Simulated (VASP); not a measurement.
Input of a VASP 6.6.1 run:

Contents of INCAR:

```
SYSTEM = KI
  ALGO = Normal
  EDIFF = 1E-8
  ENCUT = 520
  GGA = CA
  ISIF = 2
  ISMEAR = -1
  LASPH = .TRUE.
  LCHARG = .FALSE.
  LEFG = .TRUE.
  LREAL = .FALSE.
  LWAVE = .FALSE.
  NBANDS = 15
  NELM = 60
  PREC = Accurate
  SIGMA = 0.01
```

File KPOINTS:

```
k-points
0
G
  8 8 8
  0 0 0
```

POSCAR

```
KI
1.0
    0.0000000000      3.5245500000      3.5245500000
    3.5245500000      0.0000000000      3.5245500000
    3.5245500000      3.5245500000      0.0000000000
K I
1 1
Direct
    0.0000000000      0.0000000000      0.0000000000
    0.5000000000      0.5000000000      0.5000000000
```

Potentials or basis: VASP PAW LDA potentials, release 64 (K_sv, I).

Run with:

```console
$ cat potpaw_LDA.64/K_sv/POTCAR potpaw_LDA.64/I/POTCAR > POTCAR
$ mpirun -np 1 vasp_std > vasp.out
```

Q: Estimate the pressure.

A: -1.2 GPa.

Q: Predict the band gap on the k mesh.

A: 3.63 eV.

Caveat: spin-orbit coupling is left out, which moves the levels of the heavy elements. A k mesh can miss the band edges.

The VASP run behind this (2 atoms in its input) took 48 s of wall time on one MPI rank of Intel Xeon Platinum 8488C (Sapphire Rapids). The host was shared, so the time is rough.
